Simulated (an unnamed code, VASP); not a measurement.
# LaSiO in VASP and in the unnamed code

File INCAR:

```
  ALGO = Normal
  EDIFF = 1E-6
  EDIFFG = -0.04
  ENCUT = 600
  GGA = PE
  IBRION = 2
  ISIF = 3
  ISMEAR = 0
  LASPH = T
  LCHARG = F
  LREAL = F
  LWAVE = F
  NELM = 80
  NSW = 90
  PREC = Accurate
  SIGMA = 0.1
```

Contents of KPOINTS:

```
k-points
0
Gamma
  4 4 4
```

POSCAR

```
LaSiO
1.0
    3.8113420800      0.0000000000      0.0000000000
    0.0000000000      3.8113420800      0.0000000000
    0.0000000000      0.0000000000      6.3905744300
La Si O
2 2 2
Direct
    0.0000000000      0.5000000000      0.8259321500
    0.5000000000      0.0000000000      0.1740678500
    0.5000000000      0.0000000000      0.6278773500
    0.0000000000      0.5000000000      0.3721226500
    0.0000000000      0.0000000000      0.0000000000
    0.5000000000      0.5000000000      0.0000000000
```

Input for the unnamed code:

```yaml
crystal:
  lattice:
    - [3.81134208, 0.0, 0.0]
    - [0.0, 3.81134208, 0.0]
    - [0.0, 0.0, 6.39057443]
  atoms:
    - { symbol: La, position: [0.0, 0.5, 0.82593215] }
    - { symbol: La, position: [0.5, 0.0, 0.17406785] }
    - { symbol: Si, position: [0.5, 0.0, 0.62787735] }
    - { symbol: Si, position: [0.0, 0.5, 0.37212265] }
    - { symbol: O, position: [0.0, 0.0, 0.0] }
    - { symbol: O, position: [0.5, 0.5, 0.0] }
basis:
  ecutwfc: 420
kpoints:
  mp_grid: { grid: [4, 4, 4] }
hamiltonian:
  xc: pbe
scf:
  occupations: { method: gaussian, width: 0.1 }
  lower_state_search: "off"
output:
  forces: true
  stress: true
  eigenvalues: true
relax:
  adjacent_minimum: "off"
  f_tol: 0.04
  max_steps: 70
  cell: { stress_tol: 0.4 }
```

Change from the starting cell: species swapped into the NdClO type (P4/nmm, No. 129).

Alike in both runs: task relaxation of cell and atoms; functional PBE; k mesh 4 × 4 × 4; occupations gaussian, width 0.1 eV; no spin polarisation.

|  | VASP | unnamed code |
| --- | --- | --- |
| version | VASP 6.6.1 | unnamed code |
| potentials or method | VASP PAW PBE potentials, release 64 (La, Si, O), cutoff 600 eV | scalar-relativistic, plane waves, PAW |
| valence electrons in the cell | 42 | 42 |

|  | VASP | unnamed code | unnamed code less VASP |
| --- | --- | --- | --- |
| gap on the k mesh at the Fermi level, each at its own relaxed structure (eV) | none | none | - |
| relaxed volume (Å³/atom) | 20.72 | 20.90 | +0.174 |
| relaxed length of the cell vector where the two differ most in proportion (Å) | 8.181 | 8.229 | +0.0473 |

A gap of «none» marks a metal or a gap that the smearing closes.

The k mesh is coarse, so the values compare programs but aren't converged. Spin-orbit coupling is off throughout. Noted on VASP's run: the volume moved by over 15 %.

Cost of the runs:

- unnamed code: 132 s of wall time on 1 thread of an Intel Xeon at 2.5 GHz (Skylake/Cascade Lake), started by `dft run input.yaml --threads 1 --pin off --max-ram 2560MiB --backend cpu --events-out ev --progress --plain --runs-dir out`.

Each time is that of a single run on a shared host, so it is rough. The unnamed code's time covers its whole relaxation, of 13 steps. The unnamed code was a development build.
